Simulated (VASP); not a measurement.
# InWSe3 (P6_3/mmc) in VASP: further runs, part 2 of 2

VASP 6.6.1. Earlier steps stand in the parts before.

**3. Single point, PBE**

This run uses another cell than the first one, of 25.47 Å³/atom, 1.097 times its volume.

INCAR

```
SYSTEM = InWSe3
PREC = Accurate
ENCUT = 520
EDIFF = 1E-6
ISMEAR = 0
SIGMA = 0.1
LREAL = .FALSE.
LASPH = .TRUE.
NELM = 60
ALGO = Normal
ISIF = 2
LWAVE = .FALSE.
LCHARG = .TRUE.
GGA = PE
LELF = .TRUE.
LVHAR = .TRUE.
NBANDS = 56
```

KPOINTS

```
Automatic mesh
0
G
  6 6 8
  0 0 0
```

POSCAR

```
InWSe3
1.0
    7.1672242589      0.0000000000      0.0000000000
   -3.5836121294      6.2069982828      0.0000000000
    0.0000000000      0.0000000000      5.7262227072
In W Se
2 2 6
Direct
    0.3333333333      0.6666666667      0.7500000000
    0.6666666667      0.3333333333      0.2500000000
    0.0000000000      0.0000000000      0.0000000000
    0.0000000000      0.0000000000      0.5000000000
    0.1709440549      0.8290559451      0.2500000000
    0.3418881097      0.1709440549      0.7500000000
    0.1709440549      0.3418881097      0.2500000000
    0.8290559451      0.1709440549      0.7500000000
    0.6581118903      0.8290559451      0.2500000000
    0.8290559451      0.6581118903      0.7500000000
```

Potentials or basis: VASP PAW PBE potentials, release 64 (In_d, W_sv, Se).

On the command line:

```
$ cat potpaw_PBE.64/In_d/POTCAR potpaw_PBE.64/W_sv/POTCAR potpaw_PBE.64/Se/POTCAR > POTCAR
$ mpirun -np 1 vasp_std > vasp.out
```

OUTCAR:

```text
SYSTEM = InWSe3
   PREC = Accurate
   ENCUT = 520
   EDIFF = 1E-6
   ISMEAR = 0
   LREAL = .FALSE.
   LASPH = .TRUE.
   NELM = 60
   ISIF = 2
   GGA = PE

 ion  position               nearest neighbor table
   1  0.333  0.667  0.750-
   2  0.667  0.333  0.250-
   3  0.000  0.000  0.000-   7 2.56  10 2.56   9 2.56   6 2.56   5 2.56   8 2.56   4 2.86   4 2.86

   4  0.000  0.000  0.500-   7 2.56  10 2.56   9 2.56   6 2.56   5 2.56   8 2.56   3 2.86   3 2.86

[... 1641 lines left out ...]
  Total        0.1147697      0.1147697      0.1601860      0.0000000      0.0000000      0.0000000
  in kB        0.7218332      0.7218332      1.0074749      0.0000000      0.0000000      0.0000000
  external PRESSURE =       0.8170471 kB  Pullay stress =       0.0000000 kB

 VOLUME and BASIS-vectors are now :
 -----------------------------------------------------------------------------
  energy-cutoff  :      520.00
  volume of cell :      254.74
      direct lattice vectors                 reciprocal lattice vectors
     7.167224259  0.000000000  0.000000000     0.139524028  0.080554235  0.000000000
    -3.583612129  6.206998283  0.000000000     0.000000000  0.161108471  0.000000000
     0.000000000  0.000000000  5.726222707     0.000000000  0.000000000  0.174635192

 POSITION                                       TOTAL-FORCE (eV/Angst)
 -----------------------------------------------------------------------------------
     -0.00000      4.13800      4.29467        -0.000000      0.000000      0.000000
      3.58361      2.06900      1.43156        -0.000000      0.000000      0.000000
      0.00000      0.00000      0.00000        -0.000000      0.000000     -0.000000
      0.00000      0.00000      2.86311        -0.000000      0.000000     -0.000000
     -1.74582      5.14595      1.43156         0.021310     -0.012303      0.000000
      1.83779      1.06105      4.29467         0.021310      0.012303      0.000000
      0.00000      2.12210      1.43156         0.000000      0.024606      0.000000
      5.32943      1.06105      4.29467        -0.021310      0.012303     -0.000000
      1.74582      5.14595      1.43156        -0.021310     -0.012303     -0.000000
      3.58361      4.08490      4.29467        -0.000000     -0.024606     -0.000000
 -----------------------------------------------------------------------------------
    total drift:                               -0.000000      0.000000     -0.000000

  FREE ENERGIE OF THE ION-ELECTRON SYSTEM (eV)
  ---------------------------------------------------
  free  energy   TOTEN  =       -53.8994667937 eV

  energy  without entropy=      -53.8809822408  energy(sigma->0) =      -53.89022452
```

OSZICAR:

```text
N       E                     dE             d eps       ncg     rms          rms(c)
DAV:   1     0.954234730000E+03    0.95423E+03   -0.41566E+04  4232   0.166E+03
DAV:   2     0.783463219437E+02   -0.87589E+03   -0.84732E+03  4008   0.459E+02
DAV:   3    -0.490935610788E+02   -0.12744E+03   -0.12054E+03  4936   0.169E+02
DAV:   4    -0.576347193064E+02   -0.85412E+01   -0.82983E+01  4856   0.413E+01
DAV:   5    -0.580127422396E+02   -0.37802E+00   -0.37640E+00  5264   0.904E+00    0.278E+01
DAV:   6    -0.557182899438E+02    0.22945E+01   -0.28151E+01  5096   0.223E+01    0.119E+01
DAV:   7    -0.546901212388E+02    0.10282E+01   -0.32211E+01  5184   0.156E+01    0.856E+00
DAV:   8    -0.539884560459E+02    0.70167E+00   -0.17161E+00  4584   0.579E+00    0.375E+00
DAV:   9    -0.539018564266E+02    0.86600E-01   -0.59857E-01  4832   0.279E+00    0.132E+00
DAV:  10    -0.539135668813E+02   -0.11710E-01   -0.11843E-01  4840   0.188E+00    0.148E+00
DAV:  11    -0.539001730027E+02    0.13394E-01   -0.79251E-02  4736   0.134E+00    0.398E-01
DAV:  12    -0.538996415752E+02    0.53143E-03   -0.66448E-03  5048   0.381E-01    0.244E-01
DAV:  13    -0.538994742747E+02    0.16730E-03   -0.82220E-04  4896   0.109E-01    0.750E-02
DAV:  14    -0.538994743235E+02   -0.48794E-07   -0.24010E-04  5384   0.572E-02    0.263E-02
DAV:  15    -0.538994658786E+02    0.84449E-05   -0.37453E-05  4792   0.274E-02    0.137E-02
DAV:  16    -0.538994667937E+02   -0.91514E-06   -0.42685E-06  4008   0.877E-03
   1 F= -.53899467E+02 E0= -.53890225E+02  d E =-.184846E-01
```

stdout:

```text
POSCAR found type information on POSCAR InW Se
 POSCAR found :  3 types and      10 ions
 scaLAPACK will be used
 LDA part: xc-table for (Slater+PW92), standard interpolation
 POSCAR, INCAR and KPOINTS ok, starting setup
 FFT: planning ... GRIDC
 FFT: planning ... GRID_SOFT
 FFT: planning ... GRID
 WAVECAR not read
 entering main loop
```

It took 8.4 min on 1 thread of Intel Xeon 6975P-C (Granite Rapids), shared host; peak memory 0.66 GiB.

Results:

```
Free energy            : -53.8995 eV
Pressure               : 0.1 GPa
Largest force          : 0.025 eV/Å
Band gap on the k mesh : zero (band 45 reaches 5.40 eV, above the bottom of band 46 at 4.31 eV)
```

Forces in eV/Å, atoms in the order of the input:
```
In   0.000  0.000  0.000
In   0.000  0.000  0.000
W    0.000  0.000  0.000
W    0.000  0.000  0.000
Se   0.021 -0.012  0.000
Se   0.021  0.012  0.000
Se   0.000  0.025  0.000
Se  -0.021  0.012  0.000
Se  -0.021 -0.012  0.000
Se   0.000 -0.025  0.000
```

Levels at points of the mesh, in eV from the Fermi level:
```tsv
k point	band 43	band 44	band 45	band 46	band 47	band 48
(0.00, 0.00, 0.00)	-1.04	-1.04	-0.44	-0.44	0.06	0.41
(0.50, 0.00, 0.00)	-0.82	-0.54	-0.44	0.39	0.41	0.42
(0.00, 0.00, 0.50)	-0.77	-0.77	-0.11	-0.11	-0.11	-0.11
(0.50, 0.00, 0.50)	-0.87	-0.87	0.22	0.22	0.62	0.62
```

Caveat: spin-orbit coupling is left out, which moves the levels of the heavy elements.

**4. Single point, PBE, collinear spin, zero start**

INCAR

```
  ALGO = Normal
  EDIFF = 1E-6
  ENCUT = 500
  GGA = PE
  GGA_COMPAT = False
  ISIF = 2
  ISMEAR = 0
  ISPIN = 2
  LASPH = True
  LCHARG = True
  LELF = True
  LMAXMIX = 4
  LORBIT = 11
  LREAL = False
  LVHAR = True
  LWAVE = False
  MAGMOM = 0 0 0 0 0 0 0 0 0 0
  NBANDS = 60
  NELM = 200
  PREC = Accurate
  SIGMA = 0.1
```

KPOINTS

```
k-points
0
Gamma
  3 3 4
```

POSCAR

```
InWSe3
1.0
    6.8404927700      0.0000000000      0.0000000000
   -3.4202463900      5.9240405200      0.0000000000
    0.0000000000      0.0000000000      5.7288259700
In W Se
2 2 6
Direct
    0.3333333300      0.6666666700      0.7500000000
    0.6666666700      0.3333333300      0.2500000000
    0.0000000000      0.0000000000      0.0000000000
    0.0000000000      0.0000000000      0.5000000000
    0.1545000000      0.8455000000      0.2500000000
    0.3090000000      0.1545000000      0.7500000000
    0.1545000000      0.3090000000      0.2500000000
    0.8455000000      0.1545000000      0.7500000000
    0.6910000000      0.8455000000      0.2500000000
    0.8455000000      0.6910000000      0.7500000000
```

Potentials or basis: VASP PAW PBE potentials, release 64 (In_d, W_sv, Se).

On the command line:

```
$ cat potpaw_PBE.64/In_d/POTCAR potpaw_PBE.64/W_sv/POTCAR potpaw_PBE.64/Se/POTCAR > POTCAR
$ mpirun -np 1 vasp_std > vasp.out
```

OUTCAR:

```text
EDIFF = 1E-6
   ENCUT = 500
   GGA = PE
   ISIF = 2
   ISMEAR = 0
   ISPIN = 2
   LASPH = True
   LORBIT = 11
   LREAL = False
   NELM = 200
   PREC = Accurate

 ion  position               nearest neighbor table
   1  0.333  0.667  0.750-
   2  0.667  0.333  0.250-
   3  0.000  0.000  0.000-   6 2.32   9 2.32   8 2.32   5 2.32   7 2.32  10 2.32   4 2.86   4 2.86

   4  0.000  0.000  0.500-   6 2.32   9 2.32   8 2.32   5 2.32   7 2.32  10 2.32   3 2.86   3 2.86

   5  0.154  0.846  0.250-   3 2.32   4 2.32
   6  0.309  0.154  0.750-   3 2.32   4 2.32
   7  0.154  0.309  0.250-   3 2.32   4 2.32
   8  0.846  0.154  0.750-   3 2.32   4 2.32
   9  0.691  0.846  0.250-   3 2.32   4 2.32
  10  0.846  0.691  0.750-   3 2.32   4 2.32

  LATTYP: Found a hexagonal cell.
 ALAT       =     6.8404927700
[... 1324 lines left out ...]
      1.83496      5.00878      1.43221        -5.262524     -3.038320      0.000000
      3.42025      4.09351      4.29662         0.000000     -6.076639      0.000000
 -----------------------------------------------------------------------------------
    total drift:                               -0.000027      0.000016     -0.000000

  FREE ENERGIE OF THE ION-ELECTRON SYSTEM (eV)
  ---------------------------------------------------
  free  energy   TOTEN  =       -49.1190023088 eV

  energy  without entropy=      -49.0922662245  energy(sigma->0) =      -49.10563427

 total charge

# of ion       s       p       d       tot
------------------------------------------
    1        1.150   0.178   9.851  11.179
    2        1.150   0.178   9.851  11.179
    3        2.403   6.457   3.677  12.537
    4        2.403   6.457   3.677  12.537
    5        1.479   2.462   0.078   4.019
    6        1.479   2.462   0.078   4.019
    7        1.479   2.462   0.078   4.019
    8        1.479   2.462   0.078   4.019
    9        1.479   2.462   0.078   4.019
   10        1.479   2.462   0.078   4.019
--------------------------------------------------
tot         15.977  28.045  27.525  71.547

 magnetization (x)

# of ion       s       p       d       tot
------------------------------------------
    1       -0.000   0.000   0.000  -0.000
    2       -0.000   0.000   0.000  -0.000
    3        0.000   0.000   0.000   0.000
    4        0.000   0.000   0.000   0.000
    5        0.000  -0.000   0.000   0.000
    6        0.000  -0.000   0.000   0.000
    7        0.000  -0.000   0.000   0.000
    8        0.000  -0.000   0.000   0.000
    9        0.000  -0.000   0.000   0.000
   10        0.000  -0.000   0.000   0.000
--------------------------------------------------
tot         -0.000  -0.000   0.000   0.000
```

OSZICAR:

```text
N       E                     dE             d eps       ncg     rms          rms(c)
DAV:   1     0.987682992190E+03    0.98768E+03   -0.40766E+04  2280   0.156E+03
DAV:   2     0.836346331402E+02   -0.90405E+03   -0.86507E+03  2232   0.439E+02
DAV:   3    -0.431102411213E+02   -0.12674E+03   -0.11869E+03  2592   0.161E+02
DAV:   4    -0.515550430877E+02   -0.84448E+01   -0.82486E+01  2720   0.405E+01
DAV:   5    -0.518559646516E+02   -0.30092E+00   -0.29970E+00  2816   0.794E+00    0.462E+01
DAV:   6    -0.497157272544E+02    0.21402E+01   -0.77487E+00  2520   0.123E+01    0.191E+01
DAV:   7    -0.495920944704E+02    0.12363E+00   -0.58092E+00  2752   0.123E+01    0.100E+01
DAV:   8    -0.491184288303E+02    0.47367E+00   -0.18142E+00  2300   0.550E+00    0.349E+00
DAV:   9    -0.491237430383E+02   -0.53142E-02   -0.12554E-01  2828   0.160E+00    0.108E+00
DAV:  10    -0.491195470236E+02    0.41960E-02   -0.38694E-02  2736   0.997E-01    0.109E+00
DAV:  11    -0.491189161977E+02    0.63083E-03   -0.65143E-03  2612   0.446E-01    0.173E-01
DAV:  12    -0.491189785419E+02   -0.62344E-04   -0.42752E-04  2984   0.878E-02    0.163E-01
DAV:  13    -0.491190014884E+02   -0.22947E-04   -0.39377E-05  2672   0.364E-02    0.119E-01
DAV:  14    -0.491190047314E+02   -0.32430E-05   -0.15063E-05  2484   0.239E-02    0.481E-02
DAV:  15    -0.491190032931E+02    0.14383E-05   -0.29591E-06  1856   0.818E-03    0.243E-02
DAV:  16    -0.491190023088E+02    0.98421E-06   -0.27088E-06  1816   0.676E-03
   1 F= -.49119002E+02 E0= -.49105634E+02  d E =-.267361E-01  mag=     0.0000
```

stdout:

```text
POSCAR found type information on POSCAR InW Se
 POSCAR found :  3 types and      10 ions
 scaLAPACK will be used
 LDA part: xc-table for (Slater+PW92), standard interpolation
 POSCAR, INCAR and KPOINTS ok, starting setup
 FFT: planning ... GRIDC
 FFT: planning ... GRID_SOFT
 FFT: planning ... GRID
 WAVECAR not read
 entering main loop
```

Wall time 8.4 min (1 thread of AMD EPYC 7R43 (Zen 3), shared host); peak memory 0.45 GiB.

What came out:

```yaml
Free_energy: -49.1190 eV
Pressure: 25.4 GPa
Largest_force: 6.077 eV/Å
Band_gap_on_the_k_mesh: zero (filled and empty bands overlap)
Net_moment: 0.00 μB per cell
Valence_electrons_inside_the_program's_atomic_spheres: In 11.18; W 12.54; Se 4.02
```

Forces on the atoms (eV/Å):
```
In   0.000  0.000  0.000
In   0.000  0.000  0.000
W    0.000  0.000  0.000
W    0.000  0.000  0.000
Se   5.263 -3.038  0.000
Se   5.263  3.038  0.000
Se   0.000  6.077  0.000
Se  -5.263  3.038  0.000
Se  -5.263 -3.038  0.000
Se   0.000 -6.077  0.000
```

Caveat: spin-orbit coupling is left out, which moves the levels of the heavy elements; forces of over 1 eV/Å act on the atoms, so gaps and moduli don't describe the material at rest.

**5. The runs side by side**

```csv
task,spin,cell,k mesh,cutoff (eV),gap on the mesh (eV),pressure (GPa),largest force (eV/Å)
relaxation of cell and atoms,off,"relaxed from a = 6.840, b = 6.840, c = 5.729 Å, angles 90.0, 90.0, 120.0°, 10 atoms",3 × 3 × 4,600,none,0.0,0.02
single point,off,"a = 7.167, b = 7.167, c = 5.726 Å, angles 90.0, 90.0, 120.0°, 10 atoms",6 × 6 × 8,520,none,0.1,0.02
single point,"collinear, zero start","a = 6.840, b = 6.840, c = 5.729 Å, angles 90.0, 90.0, 120.0°, 10 atoms",3 × 3 × 4,500,none,25.4,6.08
```

Alike in all rows: level PBE; potentials or basis VASP PAW PBE potentials, release 64 (In_d, W_sv, Se); smearing gaussian 0.1 eV.

Caveats: spin-orbit coupling is left out, which moves the levels of the heavy elements; forces of over 1 eV/Å act on the atoms, so gaps and moduli don't describe the material at rest (some runs).

Total energies depend on the potentials used, so only differences within one code and one set of settings carry meaning.
